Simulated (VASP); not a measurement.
## InSb: single point with PBEsol

The system is InSb.

```
In Sb
1.0
     0.00000    3.27951    3.27951
     3.27951    0.00000    3.27951
     3.27951    3.27951    0.00000
In Sb
1 1
Direct
  0.00000 0.00000 0.00000
  0.25000 0.25000 0.25000
```

| Quantity | Value |
| --- | --- |
| Program | VASP 6.6.1 |
| Task | single point |
| Functional | PBEsol |
| Potentials or basis | VASP PAW PBE potentials, release 64 (In_d, Sb) |
| Cutoff | 500 eV |
| k mesh | 4 × 4 × 4 |
| Occupations | fermi-dirac, width 0.02 eV |
| Spin | collinear spin, zero start |
| Starting moments | [0.0, 0.0] μB |
| Dipole correction | no |
| Further INCAR settings | ALGO = Normal; EDIFF = 1e-06; NBANDS = 20 |

* Pressure: -0.3 GPa
* Band gap on the k mesh: zero (filled and empty bands touch)
* Net moment: 0.00 μB per cell
* Valence electrons inside the program's atomic spheres: In 11.42; Sb 2.48

Levels at points of the mesh, in eV from the Fermi level:
Spin up:
```csv
k point,band 5,band 6,band 7,band 8,band 9,band 10,band 11,band 12,band 13,band 14
"(0.00, 0.00, 0.00)",-14.43,-10.53,-0.49,-0.01,-0.01,-0.01,2.90,2.90,2.90,5.51
"(0.50, 0.00, 0.00)",-14.43,-9.25,-5.52,-0.98,-0.98,0.38,3.73,3.73,5.95,7.96
"(0.50, 0.50, 0.00)",-14.43,-8.67,-5.83,-2.18,-2.18,1.26,1.29,7.88,7.88,8.46
```
Spin down:
| k point | band 6 | band 7 | band 8 | band 9 | band 10 | band 11 | band 12 | band 13 |
| --- | --- | --- | --- | --- | --- | --- | --- | --- |
| (0.00, 0.00, 0.00) | -10.53 | -0.49 | -0.01 | -0.01 | -0.01 | 2.90 | 2.90 | 2.90 |
| (0.50, 0.00, 0.00) | -9.25 | -5.52 | -0.98 | -0.98 | 0.38 | 3.73 | 3.73 | 5.95 |
| (0.50, 0.50, 0.00) | -8.67 | -5.83 | -2.18 | -2.18 | 1.26 | 1.29 | 7.88 | 7.88 |

It took 38 s on 1 thread of Intel(R) Xeon(R) Processor (Emerald Rapids), with other jobs on the host, peak memory 0.24 GiB.

Caveat: the k points lie up to 0.41 Å⁻¹ apart; semilocal functionals underestimate gaps, and a narrow one can read as zero; the PAW data sets were made with another functional, which shifts forces and pressure a little; spin-orbit coupling is left out, which moves the levels of the heavy elements.
